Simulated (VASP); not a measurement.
# Fe (Fd-3m) in VASP: further runs

Fe is run at these levels: LDA; tasks: single point.

Program: VASP 6.6.1. These are calculated values, not measurements. Logs are shortened: lines on timing, memory, paths and dates and some standing lists are left out, and cuts for length are marked.

### Step 1. The cell of the first run

The structure is cubic, space group Fd-3m (No. 227). The conventional cell has a = 4.756 Å, b = 4.756 Å, c = 4.756 Å, α = 90.00°, β = 90.00°, γ = 90.00°. Fe (site symmetry -43m) has 4 Fe at 2.06 Å within 2.7 Å.

### Step 2. Single point, LDA

The input, INCAR:

```
SYSTEM = Fe
ALGO = Normal
EDIFF = 1E-7
ENCUT = 520
GGA = CA
ISIF = 2
ISMEAR = -1
LASPH = .True.
LCHARG = .False.
LREAL = .False.
LWAVE = .False.
NBANDS = 15
NELM = 80
PREC = Accurate
SIGMA = 0.1
```

The input, KPOINTS:

```
k-points
0
Gamma
  13 13 13
  0 0 0
```

The input, POSCAR:

```
Fe
1.0
    0.0000000000      2.3780883197      2.3780883197
    2.3780883197      0.0000000000      2.3780883197
    2.3780883197      2.3780883197      0.0000000000
Fe
2
Direct
    0.1250000000      0.1250000000      0.1250000000
    0.8750000000      0.8750000000      0.8750000000
```

Potentials or basis: VASP PAW LDA potentials, release 64 (Fe).

Launch:

```console
$ cat potpaw_LDA.64/Fe/POTCAR > POTCAR
$ mpirun -np 1 vasp_std > vasp.out
```

OUTCAR:

```text
SYSTEM = Fe
   EDIFF = 1E-7
   ENCUT = 520
   GGA = CA
   ISIF = 2
   ISMEAR = -1
   LASPH = .True.
   LREAL = .False.
   NELM = 80
   PREC = Accurate

 ion  position               nearest neighbor table
   1  0.125  0.125  0.125-   2 2.06   2 2.06   2 2.06   2 2.06
   2  0.875  0.875  0.875-   1 2.06   1 2.06   1 2.06   1 2.06

  LATTYP: Found a face centered cubic cell.
 ALAT       =     4.7561766394

  Lattice vectors:

 A1 = (   0.0000000000,   2.3780883197,   2.3780883197)
 A2 = (   2.3780883197,   0.0000000000,   2.3780883197)
 A3 = (   2.3780883197,   2.3780883197,   0.0000000000)

Analysis of symmetry for initial positions (statically):
=====================================================================
 Subroutine PRICEL returns:
 Original cell was already a primitive cell.

 Routine SETGRP: Setting up the symmetry group for a
 face centered cubic supercell.

 Subroutine GETGRP returns: Found 48 space group operations
 (whereof 12 operations were pure point group operations)
 out of a pool of 48 trial point group operations.

The static configuration has the point symmetry D_3d.
 The point group associated with its full space group is O_h .

Analysis of symmetry for dynamics (positions and initial velocities):
=====================================================================
 Subroutine PRICEL returns:
 Original cell was already a primitive cell.

 Routine SETGRP: Setting up the symmetry group for a
 face centered cubic supercell.

 Subroutine GETGRP returns: Found 48 space group operations
 (whereof 12 operations were pure point group operations)
 out of a pool of 48 trial point group operations.

The dynamic configuration has the point symmetry D_3d.
 The point group associated with its full space group is O_h .

 Subroutine INISYM returns: Found 48 space group operations
 (whereof 12 operations are pure point group operations),
 and found     1 'primitive' translations

----------------------------------------------------------------------------------------

                                     Primitive cell

  volume of cell :      26.8976

  direct lattice vectors                    reciprocal lattice vectors
     0.000000000  2.378088320  2.378088320    -0.210252914  0.210252914  0.210252914
     2.378088320  0.000000000  2.378088320     0.210252914 -0.210252914  0.210252914
     2.378088320  2.378088320  0.000000000     0.210252914  0.210252914 -0.210252914

  length of vectors
     3.363124754  3.363124754  3.363124754     0.364168730  0.364168730  0.364168730

  position of ions in fractional coordinates (direct lattice)
     0.125000000  0.125000000  0.125000000
     0.875000000  0.875000000  0.875000000

  ion indices of the primitive-cell ions
   primitive index   ion index
                 1           1
                 2           2

----------------------------------------------------------------------------------------

 KPOINTS: k-points

Automatic generation of k-mesh.
 Grid dimensions read from file:
 generate k-points for:   13   13   13

 Generating k-lattice:

  Cartesian coordinates                     Fractional coordinates (reciprocal lattice)
    -0.016173301  0.016173301  0.016173301     0.076923077  0.000000000  0.000000000
     0.016173301 -0.016173301  0.016173301     0.000000000  0.076923077  0.000000000
     0.016173301  0.016173301 -0.016173301     0.000000000  0.000000000  0.076923077

  Length of vectors
     0.028012979  0.028012979  0.028012979

  Shift w.r.t. Gamma in fractional coordinates (k-lattice)
     0.000000000  0.000000000  0.000000000

 Subroutine IBZKPT returns following result:
 ===========================================

 Found     84 irreducible k-points:

 Following reciprocal coordinates:
            Coordinates               Weight
  0.000000  0.000000  0.000000      1.000000
  0.076923  0.000000  0.000000      8.000000
  0.153846  0.000000  0.000000      8.000000
  0.230769  0.000000  0.000000      8.000000
  0.307692  0.000000  0.000000      8.000000
  0.384615  0.000000  0.000000      8.000000
[... 16 lines left out ...]
  0.384615  0.153846  0.000000     24.000000
  0.461538  0.153846  0.000000     24.000000
 [... further k-points ...]
   k-points           NKPTS =     84   k-points in BZ     NKDIM =     84   number of bands    NBANDS=     15
   number of dos      NEDOS =    301   number of ions     NIONS =      2
   total plane-waves  NPLWV =  21952
   dimension x,y,z NGX =    28 NGY =   28 NGZ =   28
   dimension x,y,z NGXF=    56 NGYF=   56 NGZF=   56
   ions per type =               2
   NGX,Y,Z   is equivalent  to a cutoff of  13.84, 13.84, 13.84 a.u.
   NGXF,Y,Z  is equivalent  to a cutoff of  27.68, 27.68, 27.68 a.u.
 SYSTEM =  Fe
   PREC   = accura    normal or accurate (medium, high low for compatibility)
   ISTART =      0    job   : 0-new  1-cont  2-samecut
   ICHARG =      2    charge: 1-file 2-atom 10-const
   ISPIN  =      1    spin polarized calculation?
   LNONCOLLINEAR =      F non collinear calculations
   LSORBIT =      F    spin-orbit coupling
   LASPH  =      T    aspherical Exc in radial PAW
   ENCUT  =  520.0 eV  38.22 Ry    6.18 a.u.   6.25  6.25  6.25*2*pi/ulx,y,z
   NELM   =     80;   NELMIN=  2; NELMDL= -5     # of ELM steps
   EDIFF  = 0.1E-06   stopping-criterion for ELM
   LREAL  =      F    real-space projection
   EDIFFG = 0.1E-05   stopping-criterion for IOM
   NSW    =      0    number of steps for IOM
   IBRION =     -1    ionic relax: 0-MD 1-quasi-New 2-CG
   NFREE  =      0    steps in history (QN), initial steepest desc. (CG)
   ISIF   =      2    stress and relaxation
   ISYM   =      2    0-nonsym 1-usesym 2-fastsym
   POTIM  = 0.5000    time-step for ionic-motion
   TEBEG  =    0.0;   TEEND  =   0.0 temperature during run
   PSTRESS=    0.0 pullay stress
   NELECT =      16.0000    total number of electrons
   NUPDOWN=      -1.0000    fix difference up-down
   EMIN   =  10.00;   EMAX   =-10.00  energy-range for DOS
   EFERMI =   0.00;   METHOD = LEGACY
   ISMEAR =    -1;   SIGMA  =   0.10  broadening in eV -4-tet -1-fermi 0-gaus
   EFERMI_NEDOS =   21; number of points for ismear=-14 and -15
   IALGO  =     38    algorithm
   IMIX   =      4    mixing-type and parameters
     AMIX     =   0.40;   BMIX     =  1.00
     AMIX_MAG =   1.60;   BMIX_MAG =  1.00
  volume/ion in A,a.u.               =      13.45        90.76
  Fermi-wavevector in a.u.,A,eV,Ry     =   1.376819  2.601811 25.791619  1.895631
  Thomas-Fermi vector in A             =   2.502029
   LORBIT       =      0    0 simple, 1 ext, 2 COOP (PROOUT), +10 PAW based schemes
   GGA     = CA    functional components
   LHFCALC =     F    Hartree Fock is set to
   AEXX    =    0.0000 exact exchange contribution
   IVDW    =     0    specifies the selected vdW correction
   LEPSILON=     F    determine dielectric tensor
   LRPA    =     F    only Hartree local field effects (RPA)
 non-spin polarized calculation
  energy-cutoff  :      520.00
  volume of cell :       26.90
 maximum number of plane-waves:       742
 NGX is ok and might be reduce to    28
   NGX = 13   NGY = 13   NGZ = 13

 number of electron      15.9999993 magnetization

 Free energy of the ion-electron system (eV)
  ---------------------------------------------------
  ext. energy  EPLUGINS =         0.00000000
  ---------------------------------------------------
  free energy    TOTEN  =       -16.31762617 eV

  energy without entropy =      -16.24164448  energy(sigma->0) =      -16.27963532

 E-fermi :   4.0354     XC(G=0): -12.1811

 val. band max:        4.0287067443   @ k =   0.3846   0.0000   0.0000
 cond. band min:       4.0355371147   @ k =   0.2308   0.2308   0.0000
 fundamental gap:      0.0068303704
 Fermi energy:         4.0353905484

 k-point     1 :       0.0000    0.0000    0.0000
  band No.  band energies     occupation
      1      -2.9315      2.00000
      2       0.9815      2.00000
      3       0.9815      2.00000
      4       1.3863      2.00000
      5       1.3863      2.00000
      6       1.3863      2.00000
      7       3.5861      1.97788
      8       3.5861      1.97788
      9       3.5861      1.97788
     10       5.4139      0.00000
     11       5.4139      0.00000
     12      19.0924      0.00000
     13      19.0924      0.00000
     14      19.0924      0.00000
     15      19.3255      0.00000

 k-point     2 :       0.0769    0.0000    0.0000
  band No.  band energies     occupation
      1      -2.8023      2.00000
      2       0.9125      2.00000
      3       0.9125      2.00000
      4       1.3935      2.00000
      5       1.4912      2.00000
      6       1.4912      2.00000
      7       3.5126      1.98933
      8       3.5754      1.98009
      9       3.5754      1.98009
     10       5.4129      0.00000
     11       5.4129      0.00000
     12      16.7601      0.00000
     13      18.2279      0.00000
     14      18.2279      0.00000
     15      19.6234      0.00000

 k-point     3 :       0.1538    0.0000    0.0000
  band No.  band energies     occupation
      1      -2.4236      2.00000
      2       0.8206      2.00000
      3       0.8206      2.00000
      4       1.4238      2.00000
      5       1.6665      2.00000
      6       1.6665      2.00000
      7       3.3022      1.99869
      8       3.5685      1.98141
      9       3.5685      1.98141
     10       5.4050      0.00000
     11       5.4050      0.00000
     12      14.2913      0.00000
     13      17.3884      0.00000
     14      17.3884      0.00000
     15      18.9371      0.00000
[... 343 lines left out ...]
 k-point    23 :       0.3846    0.1538    0.0000
  band No.  band energies     occupation
      1      -0.4643      2.00000
      2       0.3619      2.00000
      3       1.3919      2.00000
      4       1.4841      2.00000
      5       1.4971      2.00000
      6       2.1282      2.00000
      7       2.5349      2.00000
      8       3.9094      1.55803
      9       4.2168      0.28025
     10       4.9071      0.00033
     11       5.5463      0.00000
     12       9.3017      0.00000
     13      13.4623      0.00000
     14      14.3077      0.00000
     15      16.5844      0.00000

 k-point    24 :       0.4615    0.1538    0.0000
  band No.  band energies     occupation
      1       0.1576      2.00000
      2       0.4380      2.00000
      3       1.2795      2.00000
      4       1.4316      2.00000
      5       1.5592      2.00000
      6       2.0719      2.00000
      7       2.7475      1.99999
      8       4.1395      0.52188
      9       4.1829      0.37246
     10       5.0335      0.00009
     11       5.4482      0.00000
     12       7.6266      0.00000
     13      13.3825      0.00000
     14      13.4723      0.00000
     15      16.5256      0.00000

 [... further k-points ...]
[... 5 lines left out ...]
  --------------------------------------------------------------------------------------
  -------------------------------------------------------------------------------------
  Total       -0.3602117     -0.3602117     -0.3602117     -0.0000000     -0.0000000     -0.0000000
  in kB      -21.4562833    -21.4562833    -21.4562833     -0.0000000     -0.0000000     -0.0000000
  external PRESSURE =     -21.4562833 kB  Pullay stress =       0.0000000 kB

 VOLUME and BASIS-vectors are now :
 -----------------------------------------------------------------------------
  energy-cutoff  :      520.00
  volume of cell :       26.90
      direct lattice vectors                 reciprocal lattice vectors
     0.000000000  2.378088320  2.378088320    -0.210252914  0.210252914  0.210252914
     2.378088320  0.000000000  2.378088320     0.210252914 -0.210252914  0.210252914
     2.378088320  2.378088320  0.000000000     0.210252914  0.210252914 -0.210252914

 POSITION                                       TOTAL-FORCE (eV/Angst)
 -----------------------------------------------------------------------------------
      0.59452      0.59452      0.59452         0.000000      0.000000      0.000000
      4.16165      4.16165      4.16165        -0.000000     -0.000000     -0.000000
 -----------------------------------------------------------------------------------
    total drift:                                0.000000     -0.000000     -0.000000

  FREE ENERGIE OF THE ION-ELECTRON SYSTEM (eV)
  ---------------------------------------------------
  free  energy   TOTEN  =       -16.3176261677 eV

  energy  without entropy=      -16.2416444818  energy(sigma->0) =      -16.27963532
```

It took 14 s on 1 thread of Intel Xeon 6975P-C (Granite Rapids), shared host; peak memory 0.15 GiB.

What came out:

* Free energy: -16.3176 eV
* Pressure: -2.1 GPa
* Band gap on the k mesh: zero (band 8 reaches 4.44 eV, above the bottom of band 9 at 3.57 eV)

Caveat: the run has no spin polarisation.

### Step 3. Single point, LDA (volume scaled by 1.08)

The input, INCAR:

```
SYSTEM = Fe
  PREC = Accurate
  ENCUT = 520
  EDIFF = 1E-6
  ISMEAR = -1
  SIGMA = 0.1
  LREAL = .FALSE.
  LASPH = .TRUE.
  NELM = 100
  ALGO = Normal
  ISIF = 2
  LWAVE = .FALSE.
  LCHARG = .TRUE.
  GGA = CA
  LELF = .TRUE.
  LVHAR = .TRUE.
  NBANDS = 15
```

The input, KPOINTS:

```
regular mesh
0
G
  13 13 13
  0 0 0
```

The input, POSCAR:

```
Fe
1.0
    0.0000000000      2.4398842954      2.4398842954
    2.4398842954      0.0000000000      2.4398842954
    2.4398842954      2.4398842954      0.0000000000
Fe
2
Direct
    0.1250000000      0.1250000000      0.1250000000
    0.8750000000      0.8750000000      0.8750000000
```

Potentials or basis: VASP PAW LDA potentials, release 64 (Fe).

Launch:

```console
$ cat potpaw_LDA.64/Fe/POTCAR > POTCAR
$ mpirun -np 1 vasp_std > vasp.out
```

OUTCAR:

```text
SYSTEM = Fe
   PREC = Accurate
   ENCUT = 520
   EDIFF = 1E-6
   ISMEAR = -1
   LREAL = .FALSE.
   LASPH = .TRUE.
   NELM = 100
   ISIF = 2
   GGA = CA

 ion  position               nearest neighbor table
   1  0.125  0.125  0.125-   2 2.11   2 2.11   2 2.11   2 2.11
   2  0.875  0.875  0.875-   1 2.11   1 2.11   1 2.11   1 2.11

  LATTYP: Found a face centered cubic cell.
 ALAT       =     4.8797685908

  Lattice vectors:

 A1 = (   0.0000000000,   2.4398842954,   2.4398842954)
[... 611 lines left out ...]
     10       4.2366      0.00027
     11       4.6116      0.00001
     12       6.6330      0.00000
     13      12.1154      0.00000
     14      12.2227      0.00000
     15      15.3037      0.00000

 [... further k-points ...]
[... 5 lines left out ...]
  --------------------------------------------------------------------------------------
  -------------------------------------------------------------------------------------
  Total       -2.4547217     -2.4547217     -2.4547217      0.0000000      0.0000000     -0.0000000
  in kB     -135.3864370   -135.3864370   -135.3864370      0.0000000      0.0000000     -0.0000000
  external PRESSURE =    -135.3864370 kB  Pullay stress =       0.0000000 kB

 VOLUME and BASIS-vectors are now :
 -----------------------------------------------------------------------------
  energy-cutoff  :      520.00
  volume of cell :       29.05
      direct lattice vectors                 reciprocal lattice vectors
     0.000000000  2.439884295  2.439884295    -0.204927750  0.204927750  0.204927750
     2.439884295  0.000000000  2.439884295     0.204927750 -0.204927750  0.204927750
     2.439884295  2.439884295  0.000000000     0.204927750  0.204927750 -0.204927750

 POSITION                                       TOTAL-FORCE (eV/Angst)
 -----------------------------------------------------------------------------------
      0.60997      0.60997      0.60997         0.000000      0.000000      0.000000
      4.26980      4.26980      4.26980        -0.000000     -0.000000     -0.000000
 -----------------------------------------------------------------------------------
    total drift:                                0.000000     -0.000000     -0.000000

  FREE ENERGIE OF THE ION-ELECTRON SYSTEM (eV)
  ---------------------------------------------------
  free  energy   TOTEN  =       -16.2068740360 eV

  energy  without entropy=      -16.1230956170  energy(sigma->0) =      -16.16498483
```

Wall time 15 s (1 thread of Intel Xeon 6975P-C (Granite Rapids), shared host); peak memory 0.15 GiB.

What came out:

| Property | Result |
| --- | --- |
| Free energy | -16.2069 eV |
| Pressure | -13.5 GPa |
| Band gap on the k mesh | zero (band 8 reaches 3.71 eV, above the bottom of band 9 at 2.92 eV) |

Caveat: the run has no spin polarisation. Spin polarisation is off, so any magnetic state and its effect on volume and gap are missing.

(Continued in part 2 of 2.)
